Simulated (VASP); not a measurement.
# CoO (R-3m) in VASP: a series of runs, part 2 of 2

VASP 6.6.1. Earlier steps stand in the parts before.

**4. Phonons, PBE+U, collinear spin, ferromagnetic start (10.32 Å³/atom)**

This run uses another cell than the first one, of 10.32 Å³/atom.

INCAR

```
SYSTEM = CoO
PREC = Accurate ; ENCUT = 520
EDIFF = 1E-8 ; ISMEAR = 0
SIGMA = 0.02 ; LREAL = .FALSE.
LASPH = .TRUE. ; NELM = 150
ALGO = Normal ; ISIF = 2
LWAVE = .FALSE. ; LCHARG = .TRUE.
ISPIN = 2 ; MAGMOM = 2.89 0.24
LORBIT = 11 ; LMAXMIX = 4
LDAU = .TRUE. ; LDAUTYPE = 2
LDAUL = 2 -1 ; LDAUU = 3.32 0
LDAUJ = 0 0 ; LDAUPRINT = 1
GGA = PE ; NBANDS = 18
IBRION = 6 ; NFREE = 2
POTIM = 0.015 ; NSW = 1
```

KPOINTS

```
regular mesh
0
G
  12 12 12
  0 0 0
```

POSCAR

```
CoO
1.0
    1.5470929170      0.8932145121      2.4898077390
   -1.5470929170      0.8932145121      2.4898077390
    0.0000000000     -1.7864290242      2.4898077390
Co O
1 1
Direct
    0.0000000000      0.0000000000      0.0000000000
    0.5000000000      0.5000000000      0.5000000000
```

Potentials or basis: VASP PAW PBE potentials, release 64 (Co, O).

Command:

```
$ cat potpaw_PBE.64/Co/POTCAR potpaw_PBE.64/O/POTCAR > POTCAR
$ mpirun -np 1 vasp_std > vasp.out
```

OUTCAR:

```text
SYSTEM = CoO
   PREC = Accurate
   ENCUT = 520
   EDIFF = 1E-8
   ISMEAR = 0
   LREAL = .FALSE.
   LASPH = .TRUE.
   NELM = 150
   ISIF = 2
   ISPIN = 2
   LORBIT = 11
   GGA = PE
   IBRION = 6
   NFREE = 2
   POTIM = 0.015
   NSW = 1

 ion  position               nearest neighbor table
   1  0.000  0.000  0.000-   2 2.18   2 2.18   2 2.18   2 2.18   2 2.18   2 2.18
   2  0.500  0.500  0.500-   1 2.18   1 2.18   1 2.18   1 2.18   1 2.18   1 2.18

  LATTYP: Found a trigonal (rhomboedric) cell.
 ALAT       =     3.0643875792
 COS(alpha) =     0.4902286725

  Lattice vectors:

 A1 = (   1.5470929170,   0.8932145121,   2.4898077390)
 A2 = (  -1.5470929170,   0.8932145121,   2.4898077390)
 A3 = (   0.0000000000,  -1.7864290242,   2.4898077390)

Analysis of symmetry for initial positions (statically):
=====================================================================
 Subroutine PRICEL returns:
 Original cell was already a primitive cell.
[... 1579 lines left out ...]
          X           Y           Z          XY          YZ          ZX
  --------------------------------------------------------------------------------
  x     0.00000     0.00000     0.00000     0.00000     0.00000     0.00000
  y     0.00000     0.00000     0.00000     0.00000     0.00000     0.00000
  z     0.00000     0.00000     0.00000     0.00000     0.00000     0.00000

 INTERNAL STRAIN TENSOR FOR ION    2 for displacements in x,y,z  (eV/Angst):
          X           Y           Z          XY          YZ          ZX
  --------------------------------------------------------------------------------
  x     0.00000     0.00000     0.00000     0.00000     0.00000     0.00000
  y     0.00000     0.00000     0.00000     0.00000     0.00000     0.00000
  z     0.00000     0.00000     0.00000     0.00000     0.00000     0.00000

 Eigenvectors and eigenvalues of the dynamical matrix
 ----------------------------------------------------

   1 f  =    7.665766 THz    48.165430 2PiTHz  255.702439 cm-1    31.703048 meV
             X         Y         Z           dx          dy          dz
      0.000000  0.000000  0.000000     0.000000    0.462511    0.000000
      0.000000  0.000000  3.734712     0.000000   -0.886613    0.000000
[... 21 lines left out ...]
   6 f/i=    0.007731 THz     0.048575 2PiTHz    0.257879 cm-1     0.031973 meV
             X         Y         Z           dx          dy          dz
      0.000000  0.000000  0.000000     0.000000    0.000000   -0.886307
      0.000000  0.000000  3.734712     0.000000    0.000000   -0.463099

 ELASTIC MODULI CONTR FROM IONIC RELAXATION (kBar)
 Direction    XX          YY          ZZ          XY          YZ          ZX
 --------------------------------------------------------------------------------
 XX           0.0000      0.0000      0.0000      0.0000      0.0000      0.0000
 YY           0.0000      0.0000      0.0000      0.0000      0.0000      0.0000
 ZZ           0.0000      0.0000      0.0000      0.0000      0.0000      0.0000
 XY           0.0000      0.0000      0.0000      0.0000      0.0000      0.0000
 YZ           0.0000      0.0000      0.0000      0.0000      0.0000      0.0000
 ZX           0.0000      0.0000      0.0000      0.0000      0.0000      0.0000
 --------------------------------------------------------------------------------

 total charge

# of ion       s       p       d       tot
------------------------------------------
    1        0.281   0.321   7.101   7.703
    2        1.554   3.413   0.000   4.967
--------------------------------------------------
tot          1.834   3.734   7.101  12.670

 magnetization (x)

# of ion       s       p       d       tot
------------------------------------------
    1        0.020   0.016   2.693   2.730
    2        0.021   0.224   0.000   0.245
--------------------------------------------------
tot          0.041   0.240   2.693   2.974
```

OSZICAR:

```text
N       E                     dE             d eps       ncg     rms          rms(c)
DAV:   1     0.844041046574E+02    0.84404E+02   -0.67130E+03 13880   0.952E+02
DAV:   2    -0.775846385844E+01   -0.92163E+02   -0.78929E+02 14292   0.222E+02
DAV:   3    -0.133219155498E+02   -0.55635E+01   -0.54710E+01 15750   0.593E+01
[... 116 lines left out ...]
DAV:   5    -0.114457661490E+02   -0.51626E-05   -0.31641E-05 15554   0.377E-02    0.157E-02
DAV:   6    -0.114457656809E+02    0.46815E-06   -0.18004E-06 18506   0.215E-02    0.925E-03
DAV:   7    -0.114457657424E+02   -0.61565E-07   -0.95206E-07 17654   0.135E-02    0.262E-03
DAV:   8    -0.114457658166E+02   -0.74211E-07   -0.29930E-07 15520   0.406E-03    0.768E-04
DAV:   9    -0.114457658166E+02    0.35016E-10   -0.60237E-09  8844   0.743E-04
   9 F= -.11445766E+02 E0= -.11445611E+02  d E =-.310194E-03  mag=     3.0000
```

stdout:

```text
POSCAR found type information on POSCAR CoO
 POSCAR found :  2 types and       2 ions
 scaLAPACK will be used
 LDA part: xc-table for (Slater+PW92), standard interpolation
 POSCAR, INCAR and KPOINTS ok, starting setup
 FFT: planning ... GRIDC
 FFT: planning ... GRID_SOFT
 FFT: planning ... GRID
 WAVECAR not read
 entering main loop
 Found     4 degrees of freedom:
 Finite differences POTIM= 0.01500 DOF=   4
 bond charge predicted
 Finite differences progress:
 bond charge predicted
 Finite differences progress:
 bond charge predicted
 Finite differences progress:
 bond charge predicted
 Finite differences progress:
 bond charge predicted
 Finite differences progress:
 bond charge predicted
 Finite differences progress:
 bond charge predicted
 Finite differences progress:
 bond charge predicted
 Finite differences progress:
```

Run time: 15 min. Hardware: 1 thread of AMD EPYC 9R45 (Zen 5), shared host; peak memory 0.52 GiB.

Results:

- Net moment: 3.00 μB per cell
- Site moments: Co +2.73; O +0.24 μB
- Valence electrons inside the program's atomic spheres: Co 7.70; O 4.97
- Highest phonon frequency at Γ, LO-TO splitting left out: 256 cm⁻¹

Phonon frequencies in cm⁻¹ (negative: imaginary):
```csv
q point,frequencies
"(0.000, 0.000, 0.000)",0 0 0 226 256 256
```

Eigenvalues of the final occupation matrices:
```tsv
site	spin	trace	eigenvalues
site 1 d	1	4.91	0.97 0.97 0.97 1.00 1.00
site 1 d	2	2.21	0.12 0.12 0.51 0.51 0.96
```

Caveat: the cell stands under pressure or tension, which shifts response properties; a cell with one magnetic atom can't hold antiferromagnetic order, which such compounds often take. The state reached can hang on the start; a lower one may exist.

**5. The runs side by side**

```csv
cell,moment (μB)
"a = 3.024 Å, angles 60.6°, 2 atoms",3.00
"a = 3.044 Å, angles 60.6°, 2 atoms",3.00
"a = 3.064 Å, angles 60.6°, 2 atoms",3.00
```

Alike in all rows: task phonons; level PBE+U; potentials or basis VASP PAW PBE potentials, release 64 (Co, O); spin collinear, ferromagnetic start; Co d U = 3.32 eV; k mesh 12 × 12 × 12; cutoff (eV) 520; smearing gaussian 0.02 eV.

Caveats: the cell stands under pressure or tension, which shifts response properties; a cell with one magnetic atom can't hold antiferromagnetic order, which such compounds often take.

Total energies depend on the potentials used, so only differences within one code and one set of settings carry meaning.
